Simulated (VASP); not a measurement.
# ScTi3N3 (P4/mmm) in VASP: notebook

Runs on ScTi3N3. Level: PBE. Tasks: single point.

Program: VASP 6.6.1. These are calculated values, not measurements. Logs are shortened: lines on timing, memory, paths and dates and some standing lists are left out, and cuts for length are marked.

## (1) The cell of the first run

It takes space group P4/mmm (No. 123, tetragonal). Conventional cell: a = 3.056 Å, b = 3.056 Å, c = 8.542 Å, α = 90.00°, β = 90.00°, γ = 90.00°. Sc (site symmetry 4/mmm) has 6 N at 2.16 to 2.24 Å and 8 Ti at 3.01 Å and 4 Sc at 3.06 Å within 3.1 Å. Within 2.8 Å of Ti (site symmetry 4mm) lie 5 N at 2.09 to 2.17 Å. Ti (site symmetry 4/mmm) has 2 N at 2.03 Å within 2.7 Å. N (site symmetry 4mm) has 5 Ti at 2.03 to 2.17 Å and 1 Sc at 2.24 Å within 2.7 Å. Within 2.8 Å of N (site symmetry 4/mmm) lie 2 Ti at 2.09 Å and 4 Sc at 2.16 Å.

## (2) Single point, PBE, collinear spin (atoms taken out)

INCAR

```
ALGO = Normal
EDIFF = 1E-6
ENCUT = 600
GGA = PE
GGA_COMPAT = False
ISIF = 2
ISMEAR = 0
ISPIN = 2
LASPH = True
LCHARG = False
LMAXMIX = 4
LORBIT = 11
LREAL = False
LWAVE = False
MAGMOM = 0 1 1 1 0 0 0
NBANDS = 44
NELM = 200
PREC = Accurate
SIGMA = 0.1
```

KPOINTS

```
k-points
0
Gamma
  6 6 2
```

POSCAR

```
ScTi3N3
1.0
    3.0558275755      0.0000000000      0.0000000000
    0.0000000000      3.0558275755      0.0000000000
    0.0000000000      0.0000000000      8.5421275399
Sc Ti N
1 3 3
Direct
    0.0000000000      0.0000000000      0.0000000000
    0.5000000000      0.5000000000      0.7553771456
    0.0000000000      0.0000000000      0.5000000000
    0.5000000000      0.5000000000      0.2446228544
    0.0000000000      0.0000000000      0.7377453959
    0.5000000000      0.5000000000      0.0000000000
    0.0000000000      0.0000000000      0.2622546041
```

Potentials or basis: VASP PAW PBE potentials, release 64 (Sc_sv, Ti_sv, N).

Run with:

```
> cat potpaw_PBE.64/Sc_sv/POTCAR potpaw_PBE.64/Ti_sv/POTCAR potpaw_PBE.64/N/POTCAR > POTCAR
> mpirun -np 1 vasp_std > vasp.out
```

OUTCAR:

```text
EDIFF = 1E-6
   ENCUT = 600
   GGA = PE
   ISIF = 2
   ISMEAR = 0
   ISPIN = 2
   LASPH = True
   LORBIT = 11
   LREAL = False
   NELM = 200
   PREC = Accurate

 ion  position               nearest neighbor table
   1  0.000  0.000  0.000-   6 2.16   6 2.16   6 2.16   6 2.16   7 2.24   5 2.24   4 3.01   4 3.01
                             2 3.01   4 3.01   2 3.01   2 3.01   4 3.01   2 3.01
   2  0.500  0.500  0.755-   6 2.09   5 2.17   5 2.17   5 2.17   5 2.17   1 3.01   1 3.01   1 3.01
                             1 3.01
   3  0.000  0.000  0.500-   5 2.03   7 2.03
   4  0.500  0.500  0.245-   6 2.09   7 2.17   7 2.17   7 2.17   7 2.17   1 3.01   1 3.01   1 3.01
                             1 3.01
   5  0.000  0.000  0.738-   3 2.03   2 2.17   2 2.17   2 2.17   2 2.17   1 2.24
   6  0.500  0.500  0.000-   2 2.09   4 2.09   1 2.16   1 2.16   1 2.16   1 2.16
   7  0.000  0.000  0.262-   3 2.03   4 2.17   4 2.17   4 2.17   4 2.17   1 2.24

  LATTYP: Found a simple tetragonal cell.
 ALAT       =     3.0558275755
 C/A-ratio  =     2.7953565209

  Lattice vectors:

 A1 = (   3.0558275755,   0.0000000000,   0.0000000000)
 A2 = (   0.0000000000,   3.0558275755,   0.0000000000)
 A3 = (   0.0000000000,   0.0000000000,   8.5421275399)

Analysis of symmetry for initial positions (statically):
=====================================================================
 Subroutine PRICEL returns:
 Original cell was already a primitive cell.

 Routine SETGRP: Setting up the symmetry group for a
 simple tetragonal supercell.

 Subroutine GETGRP returns: Found 16 space group operations
 (whereof 16 operations were pure point group operations)
 out of a pool of 16 trial point group operations.

The static configuration has the point symmetry D_4h.

Analysis of symmetry for dynamics (positions and initial velocities):
=====================================================================
 Subroutine PRICEL returns:
 Original cell was already a primitive cell.

 Routine SETGRP: Setting up the symmetry group for a
 simple tetragonal supercell.

 Subroutine GETGRP returns: Found 16 space group operations
 (whereof 16 operations were pure point group operations)
 out of a pool of 16 trial point group operations.

The dynamic configuration has the point symmetry D_4h.

Analysis of structural, dynamic, and magnetic symmetry:
=====================================================================
 Subroutine PRICEL returns:
 Original cell was already a primitive cell.

 Routine SETGRP: Setting up the symmetry group for a
 simple tetragonal supercell.

 Subroutine GETGRP returns: Found 16 space group operations
 (whereof 16 operations were pure point group operations)
 out of a pool of 16 trial point group operations.

The overall configuration has the point symmetry D_4h.

 Subroutine INISYM returns: Found 16 space group operations
 (whereof 16 operations are pure point group operations),
 and found     1 'primitive' translations

----------------------------------------------------------------------------------------

                                     Primitive cell

  volume of cell :      79.7671

  direct lattice vectors                    reciprocal lattice vectors
     3.055827575  0.000000000  0.000000000     0.327243595  0.000000000  0.000000000
     0.000000000  3.055827575  0.000000000     0.000000000  0.327243595  0.000000000
     0.000000000  0.000000000  8.542127540     0.000000000  0.000000000  0.117066854

  length of vectors
     3.055827575  3.055827575  8.542127540     0.327243595  0.327243595  0.117066854

  position of ions in fractional coordinates (direct lattice)
     0.000000000  0.000000000  0.000000000
     0.500000000  0.500000000  0.755377146
     0.000000000  0.000000000  0.500000000
     0.500000000  0.500000000  0.244622854
     0.000000000  0.000000000  0.737745396
     0.500000000  0.500000000  0.000000000
     0.000000000  0.000000000  0.262254604

  ion indices of the primitive-cell ions
   primitive index   ion index
                 1           1
                 2           2
                 3           3
                 4           4
                 5           5
                 6           6
                 7           7

----------------------------------------------------------------------------------------

 KPOINTS: k-points

Automatic generation of k-mesh.
 Grid dimensions read from file:
 generate k-points for:    6    6    2

 Generating k-lattice:

  Cartesian coordinates                     Fractional coordinates (reciprocal lattice)
     0.054540599  0.000000000  0.000000000     0.166666667  0.000000000  0.000000000
     0.000000000  0.054540599  0.000000000     0.000000000  0.166666667  0.000000000
     0.000000000  0.000000000  0.058533427     0.000000000  0.000000000  0.500000000

  Length of vectors
     0.054540599  0.054540599  0.058533427

  Shift w.r.t. Gamma in fractional coordinates (k-lattice)
     0.000000000  0.000000000  0.000000000

 Subroutine IBZKPT returns following result:
 ===========================================

 Found     20 irreducible k-points:

 Following reciprocal coordinates:
            Coordinates               Weight
  0.000000  0.000000  0.000000      1.000000
  0.166667  0.000000  0.000000      4.000000
  0.333333  0.000000  0.000000      4.000000
  0.500000  0.000000  0.000000      2.000000
  0.166667  0.166667  0.000000      4.000000
  0.333333  0.166667  0.000000      8.000000
[... 12 lines left out ...]
  0.500000  0.333333  0.500000      4.000000
  0.500000  0.500000  0.500000      1.000000
   k-points           NKPTS =     20   k-points in BZ     NKDIM =     20   number of bands    NBANDS=     44
   number of dos      NEDOS =    301   number of ions     NIONS =      7
   total plane-waves  NPLWV =  40320
   dimension x,y,z NGX =    24 NGY =   24 NGZ =   70
   dimension x,y,z NGXF=    48 NGYF=   48 NGZF=  140
   ions per type =               1   3   3
   NGX,Y,Z   is equivalent  to a cutoff of  13.06, 13.06, 13.62 a.u.
   NGXF,Y,Z  is equivalent  to a cutoff of  26.11, 26.11, 27.25 a.u.
 SYSTEM =  unknown system
   PREC   = accura    normal or accurate (medium, high low for compatibility)
   ISTART =      0    job   : 0-new  1-cont  2-samecut
   ICHARG =      2    charge: 1-file 2-atom 10-const
[... 19 lines left out ...]
   EMIN   =  10.00;   EMAX   =-10.00  energy-range for DOS
   EFERMI =   0.00;   METHOD = LEGACY
   ISMEAR =     0;   SIGMA  =   0.10  broadening in eV -4-tet -1-fermi 0-gaus
   EFERMI_NEDOS =   21; number of points for ismear=-14 and -15
   IALGO  =     38    algorithm
   IMIX   =      4    mixing-type and parameters
     AMIX     =   0.40;   BMIX     =  1.00
     AMIX_MAG =   1.60;   BMIX_MAG =  1.00
  volume/ion in A,a.u.               =      11.40        76.90
  Fermi-wavevector in a.u.,A,eV,Ry     =   1.505211  2.844437 30.826192  2.265661
  Thomas-Fermi vector in A             =   2.616090
   LORBIT       =     11    0 simple, 1 ext, 2 COOP (PROOUT), +10 PAW based schemes
   GGA     = PE    functional components
   LHFCALC =     F    Hartree Fock is set to
   AEXX    =    0.0000 exact exchange contribution
   IVDW    =     0    specifies the selected vdW correction
   LEPSILON=     F    determine dielectric tensor
   LRPA    =     F    only Hartree local field effects (RPA)
 spin polarized calculation
 Gauss-broadening in eV      SIGMA  =   0.10
  energy-cutoff  :      600.00
  volume of cell :       79.77
 maximum number of plane-waves:      2688
   NGX = 13   NGY = 13   NGZ = 35

 number of electron      62.0000018 magnetization       0.1288871

 Free energy of the ion-electron system (eV)
  ---------------------------------------------------
  ext. energy  EPLUGINS =         0.00000000
  ---------------------------------------------------
  free energy    TOTEN  =       -65.51113783 eV

  energy without entropy =      -65.48968141  energy(sigma->0) =      -65.50040962

 E-fermi :   8.9907     XC(G=0): -12.2618

 val. band max:        8.9676734093   @ k =   0.1667   0.0000   0.0000
 cond. band min:       8.9940856360   @ k =   0.3333   0.1667   0.5000
 fundamental gap:      0.0264122267
 Fermi energy:         8.9907187163

 spin component 1

 k-point     1 :       0.0000    0.0000    0.0000
  band No.  band energies     occupation
      1     -48.5923      1.00000
      2     -48.5905      1.00000
      3     -47.8691      1.00000
      4     -39.7679      1.00000
      5     -24.8202      1.00000
      6     -24.7942      1.00000
[... 35 lines left out ...]
     42      11.8043      0.00000
     43      11.8043      0.00000

 k-point     2 :       0.1667    0.0000    0.0000
  band No.  band energies     occupation
      1     -48.5856      1.00000
      2     -48.5841      1.00000
      3     -47.8639      1.00000
      4     -39.7539      1.00000
      5     -24.8671      1.00000
      6     -24.8564      1.00000
[... 817 lines left out ...]
     42      12.5323      0.00000
     43      12.6790      0.00000

 k-point    20 :       0.5000    0.5000    0.5000
  band No.  band energies     occupation
      1     -48.5408      1.00000
      2     -48.5406      1.00000
      3     -47.8265      1.00000
      4     -39.6581      1.00000
      5     -25.0080      1.00000
      6     -25.0080      1.00000
[... 35 lines left out ...]
     42      12.3514      0.00000
     43      12.4668      0.00000
 Fermi energy:         8.9907187163

 spin component 2

 k-point     1 :       0.0000    0.0000    0.0000
  band No.  band energies     occupation
      1     -48.5853      1.00000
      2     -48.5836      1.00000
      3     -47.7954      1.00000
      4     -39.7683      1.00000
      5     -24.8137      1.00000
      6     -24.7893      1.00000
[... 35 lines left out ...]
     42      11.8520      0.00000
     43      11.8520      0.00000

 k-point     2 :       0.1667    0.0000    0.0000
  band No.  band energies     occupation
      1     -48.5786      1.00000
      2     -48.5772      1.00000
      3     -47.7902      1.00000
      4     -39.7543      1.00000
      5     -24.8587      1.00000
      6     -24.8483      1.00000
[... 817 lines left out ...]
     42      12.5389      0.00000
     43      12.6819      0.00000

 k-point    20 :       0.5000    0.5000    0.5000
  band No.  band energies     occupation
      1     -48.5339      1.00000
      2     -48.5338      1.00000
      3     -47.7529      1.00000
      4     -39.6585      1.00000
      5     -24.9992      1.00000
      6     -24.9992      1.00000
[... 35 lines left out ...]
     42      12.3631      0.00000
     43      12.4731      0.00000
 [bands above 43 left out]

------------------------ aborting loop because EDIFF is reached ----------------------------------------

  FORCE on cell =-STRESS in cart. coord.  units (eV):
  Direction    XX          YY          ZZ          XY          YZ          ZX
  --------------------------------------------------------------------------------------
  -------------------------------------------------------------------------------------
  Total        0.0123117      0.0123117      0.7535431      0.0000000      0.0000000      0.0000000
  in kB        0.2472893      0.2472893     15.1354358      0.0000000      0.0000000      0.0000000
  external PRESSURE =       5.2100048 kB  Pullay stress =       0.0000000 kB

 VOLUME and BASIS-vectors are now :
 -----------------------------------------------------------------------------
  energy-cutoff  :      600.00
  volume of cell :       79.77
      direct lattice vectors                 reciprocal lattice vectors
     3.055827575  0.000000000  0.000000000     0.327243595  0.000000000  0.000000000
     0.000000000  3.055827575  0.000000000     0.000000000  0.327243595  0.000000000
     0.000000000  0.000000000  8.542127540     0.000000000  0.000000000  0.117066854

 POSITION                                       TOTAL-FORCE (eV/Angst)
 -----------------------------------------------------------------------------------
      0.00000      0.00000      0.00000        -0.000000      0.000000      0.000000
      1.52791      1.52791      6.45253         0.000000     -0.000000     -0.081010
      0.00000      0.00000      4.27106        -0.000000      0.000000      0.000000
      1.52791      1.52791      2.08960        -0.000000      0.000000      0.081010
      0.00000      0.00000      6.30192        -0.000000      0.000000      0.159152
      1.52791      1.52791      0.00000        -0.000000      0.000000      0.000000
      0.00000      0.00000      2.24021         0.000000     -0.000000     -0.159152
 -----------------------------------------------------------------------------------
    total drift:                                0.000000     -0.000000     -0.000000

  FREE ENERGIE OF THE ION-ELECTRON SYSTEM (eV)
  ---------------------------------------------------
  free  energy   TOTEN  =       -65.5111378307 eV

  energy  without entropy=      -65.4896814079  energy(sigma->0) =      -65.50040962

 total charge

# of ion       s       p       d       tot
------------------------------------------
    1        2.220   6.302   1.358   9.881
    2        2.178   6.197   1.902  10.277
    3        2.200   6.167   1.906  10.272
    4        2.178   6.197   1.902  10.277
    5        1.246   2.465   0.000   3.711
    6        1.254   2.502   0.000   3.755
    7        1.246   2.465   0.000   3.711
--------------------------------------------------
tot         12.523  32.294   7.068  51.884

 magnetization (x)

# of ion       s       p       d       tot
------------------------------------------
    1        0.000  -0.000  -0.000  -0.000
    2       -0.000   0.000   0.007   0.007
    3        0.001   0.002   0.077   0.080
    4       -0.000   0.000   0.007   0.007
    5       -0.000  -0.000   0.000  -0.001
    6        0.000   0.002   0.000   0.002
    7       -0.000  -0.000   0.000  -0.001
--------------------------------------------------
tot          0.001   0.004   0.091   0.095
```

Run time: 4.3 min. Hardware: 1 thread of Oxide Virtual Turin-like, shared host; peak memory 0.28 GiB.

What came out:

- Free energy: -65.5111 eV
- Pressure: 0.5 GPa
- Largest force: 0.159 eV/Å
- Net moment: 0.13 μB per cell
- Site moments: Sc -0.00; Ti +0.01, +0.08 (each value once); N -0.00, +0.00 (each value once) μB
- Valence electrons inside the program's atomic spheres: Sc 9.88; Ti 10.28, 10.27 (each value once); N 3.71, 3.75 (each value once)

Forces in eV/Å, atoms in the order of the input:
```
Sc   0.000  0.000  0.000
Ti   0.000  0.000 -0.081
Ti   0.000  0.000  0.000
Ti   0.000  0.000  0.081
N    0.000  0.000  0.159
N    0.000  0.000  0.000
N    0.000  0.000 -0.159
```

Levels at points of the mesh, in eV from the Fermi level:
Spin up:
```csv
k point,band 28,band 29,band 30,band 31,band 32,band 33,band 34,band 35
"(0.00, 0.00, 0.00)",-2.24,-2.24,-2.22,-1.56,-0.46,0.33,0.33,0.60
"(0.50, 0.00, 0.00)",-4.10,-1.06,-0.68,-0.48,0.85,1.24,1.82,1.94
"(0.50, 0.50, 0.00)",-2.55,-2.04,-2.04,-1.79,0.61,0.61,2.15,2.15
"(0.00, 0.00, 0.50)",-2.43,-2.43,-2.02,-1.90,-0.09,0.37,0.54,0.54
"(0.50, 0.00, 0.50)",-4.16,-1.05,-0.59,-0.39,0.62,1.52,1.74,1.86
"(0.50, 0.50, 0.50)",-3.42,-1.76,-1.76,-1.49,0.23,0.23,1.74,2.43
```
Spin down:
| k point | band 28 | band 29 | band 30 | band 31 | band 32 | band 33 | band 34 | band 35 |
| --- | --- | --- | --- | --- | --- | --- | --- | --- |
| (0.00, 0.00, 0.00) | -2.24 | -2.24 | -2.19 | -1.55 | -0.34 | 0.33 | 0.33 | 0.65 |
| (0.50, 0.00, 0.00) | -4.10 | -0.95 | -0.65 | -0.44 | 0.87 | 1.24 | 1.82 | 1.95 |
| (0.50, 0.50, 0.00) | -2.55 | -2.03 | -2.03 | -1.76 | 0.63 | 0.63 | 2.19 | 2.19 |
| (0.00, 0.00, 0.50) | -2.43 | -2.43 | -2.00 | -1.86 | 0.05 | 0.37 | 0.54 | 0.54 |
| (0.50, 0.00, 0.50) | -4.16 | -0.94 | -0.56 | -0.35 | 0.64 | 1.57 | 1.75 | 1.87 |
| (0.50, 0.50, 0.50) | -3.42 | -1.76 | -1.76 | -1.47 | 0.25 | 0.25 | 1.75 | 2.45 |

Caveat: the k points lie up to 0.37 Å⁻¹ apart; the cell differs from its parent crystal (atoms taken out).

## (3) Single point, PBE, collinear spin

INCAR

```
SYSTEM = ScTi3N3
PREC = Accurate
ENCUT = 600
EDIFF = 1E-6
ISMEAR = 0
SIGMA = 0.1
LREAL = .FALSE.
LASPH = .TRUE.
NELM = 200
ALGO = Normal
ISIF = 2
LWAVE = .FALSE.
LCHARG = .FALSE.
ISPIN = 2
MAGMOM = 0 1 1 1 0 0 0
LORBIT = 11
LMAXMIX = 4
GGA = PE
NBANDS = 44
GGA_COMPAT = .FALSE.
```

KPOINTS

```
Automatic mesh
0
G
  6 6 2
  0 0 0
```

POSCAR

```
ScTi3N3
1.0
    3.0140243705      0.0000000000      0.0000000000
    0.0000000000      3.0140243705      0.0000000000
    0.0000000000      0.0000000000      8.7898609959
Sc Ti N
1 3 3
Direct
    0.0000000000      0.0000000000      0.5000000000
    0.0000000000      0.0000000000      0.0000000000
    0.5000000000      0.5000000000      0.2283539498
    0.5000000000      0.5000000000      0.7716460502
    0.5000000000      0.5000000000      0.0000000000
    0.0000000000      0.0000000000      0.2500917930
    0.0000000000      0.0000000000      0.7499082070
```

Potentials or basis: VASP PAW PBE potentials, release 64 (Sc_sv, Ti_sv, N).

Run with:

```
> cat potpaw_PBE.64/Sc_sv/POTCAR potpaw_PBE.64/Ti_sv/POTCAR potpaw_PBE.64/N/POTCAR > POTCAR
> mpirun -np 1 vasp_std > vasp.out
```

Wall time 6.5 min (1 thread of Oxide Virtual Turin-like, shared host); peak memory 0.27 GiB.

It converged, with:

```yaml
Free_energy: -65.3992 eV
Pressure: 0.1 GPa
Largest_force: 0.151 eV/Å
Band_gap_on_the_k_mesh: zero (filled and empty bands overlap)
Net_moment: 0.00 μB per cell
Valence_electrons_inside_the_program's_atomic_spheres: Sc 9.58; Ti 10.40, 10.36 (each value once); N 3.76, 3.70 (each value once)
```

Forces on the atoms (eV/Å):
```
Sc   0.000  0.000  0.000
Ti   0.000  0.000  0.000
Ti   0.000  0.000  0.054
Ti   0.000  0.000 -0.054
N    0.000  0.000  0.000
N    0.000  0.000 -0.151
N    0.000  0.000  0.151
```

Stress tensor (GPa, compression positive):
```
-0.17  0.00  0.00
 0.00 -0.17  0.00
 0.00  0.00  0.64
```

Levels at points of the mesh, in eV from the Fermi level:
Spin up:
```
           k point  band 28  band 29  band 30  band 31  band 32  band 33  band 34  band 35
(0.00, 0.00, 0.00)    -2.69    -2.30    -2.30    -1.65    -0.81    -0.12    -0.12     0.48
(0.50, 0.00, 0.00)    -4.44    -0.68    -0.49    -0.22     1.25     1.48     1.50     1.83
(0.50, 0.50, 0.00)    -2.78    -2.51    -2.51    -1.57     0.84     0.84     2.08     2.08
(0.00, 0.00, 0.50)    -2.48    -2.48    -2.20    -1.78    -0.62    -0.02    -0.02     0.39
(0.50, 0.00, 0.50)    -4.61    -0.57    -0.47    -0.18     1.05     1.53     1.62     1.81
(0.50, 0.50, 0.50)    -3.76    -2.30    -2.30    -1.32     0.46     0.46     1.53     2.53
```
Spin down:
```
           k point  band 28  band 29  band 30  band 31  band 32  band 33  band 34  band 35
(0.00, 0.00, 0.00)    -2.69    -2.30    -2.30    -1.65    -0.81    -0.12    -0.12     0.48
(0.50, 0.00, 0.00)    -4.44    -0.68    -0.49    -0.22     1.25     1.48     1.50     1.83
(0.50, 0.50, 0.00)    -2.78    -2.51    -2.51    -1.57     0.84     0.84     2.08     2.08
(0.00, 0.00, 0.50)    -2.48    -2.48    -2.20    -1.78    -0.62    -0.02    -0.02     0.39
(0.50, 0.00, 0.50)    -4.61    -0.57    -0.47    -0.18     1.05     1.53     1.62     1.81
(0.50, 0.50, 0.50)    -3.76    -2.30    -2.30    -1.32     0.46     0.46     1.53     2.53
```

The gap in the log of VASP goes by the Fermi energy; the results here count the filled bands.